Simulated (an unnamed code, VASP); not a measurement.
**Two plane-wave programs on K3RuW**

```xyz
5
Lattice="5.7061 0.0000 0.0000 0.0000 5.7061 0.0000 0.0000 0.0000 5.7061" Properties=species:S:1:pos:R:3 pbc="T T T"
K     2.8530    0.0000    0.0000
K     0.0000    2.8530    0.0000
K     0.0000    0.0000    2.8530
Ru    0.0000    0.0000    0.0000
W     2.8530    2.8530    2.8530
```

Change from the starting cell: species swapped into the NaOsO3 type (Pm-3m, No. 221).

Alike in both runs: functional PBE; k mesh 3 × 3 × 3; occupations gaussian, width 0.2 eV; no spin polarisation.

The unnamed code relaxed the structure, and its values are those at the end. VASP's run is a single point on that final structure, the one shown.

|  | VASP | unnamed code |
| --- | --- | --- |
| version | VASP 6.6.1 | unnamed code |
| potentials or method | VASP PAW PBE potentials, release 64 (K_sv, Ru_pv, W_sv) | scalar-relativistic, plane waves, PAW |
| plane-wave cutoff (eV) | 500 | 420 |
| valence electrons in the cell | 55 | 57 |

|  | VASP | unnamed code | unnamed code less VASP |
| --- | --- | --- | --- |
| gap on the k mesh at the Fermi level (eV) | none | none | - |
| pressure (GPa) | 0.7 | 0.6 | -0.06 |

A gap of «none» marks a metal or a gap that the smearing closes. With one functional, cell and mesh, what is left measures potentials, basis and numerics. VASP's potentials hold 55 valence electrons a cell and the unnamed code's 57, so a difference there can come from the potentials and not from the codes.

The k mesh is coarse, so the values compare programs but aren't converged. Neither program's run includes spin-orbit coupling.

Cost of the runs:

- unnamed code: 5.1 s of wall time on 1 thread of an Intel Xeon 6975P-C (Granite Rapids), started by `dft run input.yaml --threads 1 --pin off --max-ram 2560MiB --backend cpu --events-out ev --progress --plain --runs-dir out`.

Each time is that of a single run on a shared host, so it is rough. The unnamed code's time covers its whole relaxation, of 5 steps. The unnamed code was a development build.
